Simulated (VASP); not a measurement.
Mg16Se13S3, 64 atoms in the cell. The typed cell holds 64 atoms: a = 10.798 Å, b = 10.798 Å, c = 10.798 Å, α = 90.00°, β = 90.00°, γ = 90.00°. 

```yaml
Program: VASP 6.6.1
Task: relaxation of volume and atoms at fixed shape
Functional: PBEsol
Potentials_or_basis: VASP PAW PBE potentials, release 64 (Se, S, Mg)
Cutoff: 600 eV
k_mesh: 1 × 1 × 1, shifted
Occupations: fermi-dirac, width 0.05 eV
Spin: no spin polarisation
Dipole_correction: no
Further_INCAR_settings: LREAL = Auto; ALGO = Normal; EDIFF = 1e-06; ISYM = 0; IBRION = 2; EDIFFG = -0.03; NSW = 100; ISIF = 8
```

Potentials or basis: VASP PAW PBE potentials, release 64 (Se, S, Mg).

Command:

```console
$ cat potpaw_PBE.64/Se/POTCAR potpaw_PBE.64/S/POTCAR potpaw_PBE.64/Mg/POTCAR > POTCAR
$ mpirun -np 4 vasp_std > vasp.out
```

Hardware: 4 MPI ranks on Intel(R) Xeon(R) Platinum 8259CL CPU @ 2.50GHz (Skylake/Cascade Lake) (shared host).

How long does it take, and how much memory?

It took 52 min on 4 MPI ranks on Intel(R) Xeon(R) Platinum 8259CL CPU @ 2.50GHz (Skylake/Cascade Lake), with other jobs on the host, peak memory 0.63 GiB a rank. Counts: scf iterations 86, k points 4, ion steps 9.
